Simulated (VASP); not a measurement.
# BeS (Immm) in VASP: single point with HSE06

Aim: the single point of BeS with HSE06.

Program: VASP 6.6.1. These are calculated values, not measurements. Logs are shortened: lines on timing, memory, paths and dates and some standing lists are left out, and cuts for length are marked.

## 1. The cell of the first run

Symmetry: Immm, No. 71, orthorhombic system. The conventional cell has a = 3.244 Å, b = 3.310 Å, c = 4.635 Å, α = 90.00°, β = 90.00°, γ = 90.00°. Be (site symmetry mmm) has 6 S at 2.32 Å within 3.1 Å. Within 3.1 Å of S (site symmetry mmm) lie 6 Be at 2.32 Å.

## 2. Single point, HSE06 (shear xy strain +2.0%)

POSCAR reads:

```
BeS
1.0
    0.0231729720      2.3172971969      2.3172971969
    2.3172971969      0.0231729720      2.3172971969
    2.3404701689      2.3404701689      0.0000000000
Be S
1 1
Direct
    0.0000000000      0.0000000000      0.0000000000
    0.5000000000      0.5000000000      0.5000000000
```

INCAR.step1 reads:

```
SYSTEM = BeS
  PREC = Accurate
  ENCUT = 520
  EDIFF = 1E-5
  ISMEAR = 0
  SIGMA = 0.01
  LREAL = .False.
  LASPH = .True.
  NELM = 60
  ALGO = Normal
  ISIF = 2
  LWAVE = .True.
  LCHARG = .False.
  GGA = PE
  NBANDS = 11
```

INCAR.step2 reads:

```
SYSTEM = BeS
  PREC = Accurate
  ENCUT = 520
  EDIFF = 1E-6
  ISMEAR = 0
  SIGMA = 0.01
  LREAL = .False.
  LASPH = .True.
  NELM = 60
  ALGO = Normal
  ISIF = 2
  LWAVE = .False.
  LCHARG = .False.
  GGA = PE
  LHFCALC = .True.
  HFSCREEN = 0.2079
  PRECFOCK = Normal
  ISTART = 1
  NBANDS = 11
```

KPOINTS reads:

```
regular mesh
0
Gamma
  6 6 6
  0 0 0
```

Potentials or basis: VASP PAW PBE potentials, release 64 (Be, S).

Launch:

```sh
$ cat potpaw_PBE.64/Be/POTCAR potpaw_PBE.64/S/POTCAR > POTCAR
$ cp INCAR.step1 INCAR
$ mpirun -np 1 vasp_std > vasp.out
$ cp INCAR.step2 INCAR
$ mpirun -np 1 vasp_std > vasp.out
```

OUTCAR:

```text
SYSTEM = BeS
   PREC = Accurate
   ENCUT = 520
   EDIFF = 1E-6
   ISMEAR = 0
   LREAL = .False.
   LASPH = .True.
   NELM = 60
   ISIF = 2
   GGA = PE
   LHFCALC = .True.
   HFSCREEN = 0.2079
   PRECFOCK = Normal
   ISTART = 1

 ion  position               nearest neighbor table
   1  0.000  0.000  0.000-   2 2.32   2 2.32   2 2.32   2 2.32   2 2.32   2 2.32
   2  0.500  0.500  0.500-   1 2.32   1 2.32   1 2.32   1 2.32   1 2.32   1 2.32

  LATTYP: Found a body centered orthorhombic cell.
 ALAT       =     3.2443815926
 B/A-ratio  =     1.0202020202
 C/A-ratio  =     1.4284985479

  Lattice vectors:

 A1 = (   2.3172971969,   0.0231729720,  -2.3172971969)
 A2 = (  -2.3172971969,  -0.0231729720,  -2.3172971969)
 A3 = (   0.0231729720,   2.3172971969,   2.3172971969)

Analysis of symmetry for initial positions (statically):
=====================================================================
 Subroutine PRICEL returns:
 Original cell was already a primitive cell.

 Routine SETGRP: Setting up the symmetry group for a
 body centered orthorhombic supercell.

 Subroutine GETGRP returns: Found  8 space group operations
 (whereof  8 operations were pure point group operations)
 out of a pool of  8 trial point group operations.

The static configuration has the point symmetry D_2h.

Analysis of symmetry for dynamics (positions and initial velocities):
=====================================================================
 Subroutine PRICEL returns:
 Original cell was already a primitive cell.

 Routine SETGRP: Setting up the symmetry group for a
 body centered orthorhombic supercell.

 Subroutine GETGRP returns: Found  8 space group operations
 (whereof  8 operations were pure point group operations)
 out of a pool of  8 trial point group operations.

The dynamic configuration has the point symmetry D_2h.

 Subroutine INISYM returns: Found  8 space group operations
 (whereof  8 operations are pure point group operations),
 and found     1 'primitive' translations

----------------------------------------------------------------------------------------

                                     Primitive cell

  volume of cell :      24.8847

  direct lattice vectors                    reciprocal lattice vectors
     0.023172972  2.317297197  2.317297197    -0.217948093  0.217948093  0.215768612
     2.317297197  0.023172972  2.317297197     0.217948093 -0.217948093  0.215768612
     2.340470169  2.340470169  0.000000000     0.213632289  0.213632289 -0.215768612

  length of vectors
[... 101 lines left out ...]
     AMIX     =   0.40;   BMIX     =  1.00
     AMIX_MAG =   1.60;   BMIX_MAG =  1.00
  volume/ion in A,a.u.               =      12.44        83.96
  Fermi-wavevector in a.u.,A,eV,Ry     =   1.121487  2.119303 17.112497  1.257733
  Thomas-Fermi vector in A             =   2.258141
   LORBIT       =      0    0 simple, 1 ext, 2 COOP (PROOUT), +10 PAW based schemes
   GGA     = PE    functional components
   LHFCALC =     T    Hartree Fock is set to
   PRECFOCK=normal    Normal, Fast or Accurate (Low or Medium for compatibility)
   ENCUT4O =  -1.0   cutoff for four orbital integrals eV
   NKREDX  =     1    reduce k-point grid by
   NKREDY  =     1    reduce k-point grid by
   NKREDZ  =     1    reduce k-point grid by
   AEXX    =    0.2500 exact exchange contribution
   HFSCREEN=    0.2079 screening length (either q_TF or 0.3 A-1)
   HFSCREENC=   0.2079 screening length for correlation (either q_TF or 0.3 A-1)
   ENCUTFOCK=  -1.0 apply spherical cutoff to Coloumb kernel
   IVDW    =     0    specifies the selected vdW correction
   LEPSILON=     F    determine dielectric tensor
   LRPA    =     F    only Hartree local field effects (RPA)
 non-spin polarized calculation
 Gauss-broadening in eV      SIGMA  =   0.01
  energy-cutoff  :      520.00
  volume of cell :       24.88
 maximum number of plane-waves:       679
  NGX = 20; NGY = 20; NGZ = 20

 number of electron       8.0000000 magnetization

 Free energy of the ion-electron system (eV)
  ---------------------------------------------------
  ext. energy  EPLUGINS =         0.00000000
  ---------------------------------------------------
  free energy    TOTEN  =       -10.16435969 eV

  energy without entropy =      -10.16435969  energy(sigma->0) =      -10.16435969

 E-fermi :   6.2528     XC(G=0):  -8.7680

 val. band max:        6.1798575809   @ k =   0.1667   0.1667   0.3333
 cond. band min:       7.7967064315   @ k =   0.5000   0.5000   0.0000
 fundamental gap:      1.6168488505
 Fermi energy:         6.2527823763

 k-point     1 :       0.0000    0.0000    0.0000
  band No.  band energies     occupation
      1     -10.5662      2.00000
      2       5.5953      2.00000
      3       5.7468      2.00000
      4       5.9087      2.00000
      5      12.4907      0.00000
      6      15.7977      0.00000
      7      16.0317      0.00000
      8      16.2394      0.00000
      9      17.0836      0.00000
     10      17.1129      0.00000
     11      17.1566      0.00000
[... 309 lines left out ...]
 k-point    24 :       0.5000    0.5000    0.1667
  band No.  band energies     occupation
      1      -7.3458      2.00000
      2      -0.6372      2.00000
      3       1.5811      2.00000
      4       3.2899      2.00000
      5       8.9106      0.00000
      6      12.9329      0.00000
      7      16.6813      0.00000
      8      18.2181      0.00000
      9      20.2690      0.00000
     10      24.7403      0.00000
     11      24.8026      0.00000

 [... further k-points ...]

------------------------ aborting loop because EDIFF is reached ----------------------------------------

  FORCE on cell =-STRESS in cart. coord.  units (eV):
  Direction    XX          YY          ZZ          XY          YZ          ZX
  --------------------------------------------------------------------------------------
  -------------------------------------------------------------------------------------
  Total       -0.2980964     -0.2980964     -0.3109512     -0.3734188      0.0000000      0.0000000
  in kB      -19.1926734    -19.1926734    -20.0203187    -24.0422408      0.0000000      0.0000000
  external PRESSURE =     -19.4685552 kB  Pullay stress =       0.0000000 kB

 VOLUME and BASIS-vectors are now :
 -----------------------------------------------------------------------------
  energy-cutoff  :      520.00
  volume of cell :       24.88
      direct lattice vectors                 reciprocal lattice vectors
     0.023172972  2.317297197  2.317297197    -0.217948093  0.217948093  0.215768612
     2.317297197  0.023172972  2.317297197     0.217948093 -0.217948093  0.215768612
     2.340470169  2.340470169  0.000000000     0.213632289  0.213632289 -0.215768612

 POSITION                                       TOTAL-FORCE (eV/Angst)
 -----------------------------------------------------------------------------------
      0.00000      0.00000      0.00000         0.000000      0.000000      0.000000
      2.34047      2.34047      2.31730         0.000000      0.000000     -0.000000
 -----------------------------------------------------------------------------------
    total drift:                               -0.000000     -0.000000     -0.000000

  FREE ENERGIE OF THE ION-ELECTRON SYSTEM (eV)
  ---------------------------------------------------
  free  energy   TOTEN  =       -10.1643596874 eV

  energy  without entropy=      -10.1643596874  energy(sigma->0) =      -10.16435969
```

Wall time 18 min (1 thread of Intel Xeon Platinum 8488C (Sapphire Rapids), shared host); peak memory 0.25 GiB.

Results:

```
Free energy            : -10.1644 eV
Pressure               : -1.9 GPa
Band gap on the k mesh : 1.62 eV (least direct gap 4.99 eV)
```

Levels at points of the mesh, in eV from the valence-band top:
| k point | band 2 | band 3 | band 4 | band 5 | band 6 | band 7 |
| --- | --- | --- | --- | --- | --- | --- |
| (0.00, 0.00, 0.00) | -0.58 | -0.43 | -0.27 | 6.31 | 9.62 | 9.85 |
| (0.50, 0.00, 0.00) | -8.02 | -0.77 | -0.68 | 4.67 | 4.75 | 4.97 |
| (0.50, 0.50, 0.00) | -7.54 | -3.76 | -3.38 | 1.62 | 5.11 | 13.22 |
| (0.00, 0.00, 0.50) | -8.10 | -0.64 | -0.54 | 4.81 | 4.99 | 5.17 |
| (0.50, 0.00, 0.50) | -7.54 | -3.57 | -3.57 | 1.63 | 5.09 | 13.25 |

Caveat: the cell differs from its parent crystal (shear xy strain +2.0%); the structure was generated, so it needn't be the stable form of BeS; the PAW data sets were made with another functional, which shifts forces and pressure a little.
